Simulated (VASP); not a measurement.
Be6S, 7 atoms in the cell. The typed cell holds 7 atoms: a = 3.807 Å, b = 3.877 Å, c = 6.031 Å, α = 89.44°, β = 90.12°, γ = 118.37°. 

```yaml
Program: VASP 6.6.1
Task: relaxation of cell and atoms
Functional: PBE
Potentials_or_basis: VASP PAW PBE potentials, release 64 (Be, S)
Cutoff: 600 eV
k_mesh: 6 × 6 × 4
Occupations: gaussian, width 0.2 eV
Spin: no spin polarisation
Dipole_correction: no
Further_INCAR_settings: ALGO = Normal; EDIFF = 1e-07; IBRION = 2; EDIFFG = -0.025; NSW = 80; ISIF = 3
```

Potentials or basis: VASP PAW PBE potentials, release 64 (Be, S).

Launch:

```sh
$ cat potpaw_PBE.64/Be/POTCAR potpaw_PBE.64/S/POTCAR > POTCAR
$ mpirun -np 1 vasp_std > vasp.out
```

Hardware: 1 thread of Intel(R) Xeon(R) 6975P-C (Granite Rapids), on a shared host.

Problem. How long does it take, and how much memory?

Solution. Wall time 7.8 min on 1 thread of Intel(R) Xeon(R) 6975P-C (Granite Rapids), on a shared host, peak memory 0.26 GiB. Counts: scf iterations 145, k points 76, ion steps 18.
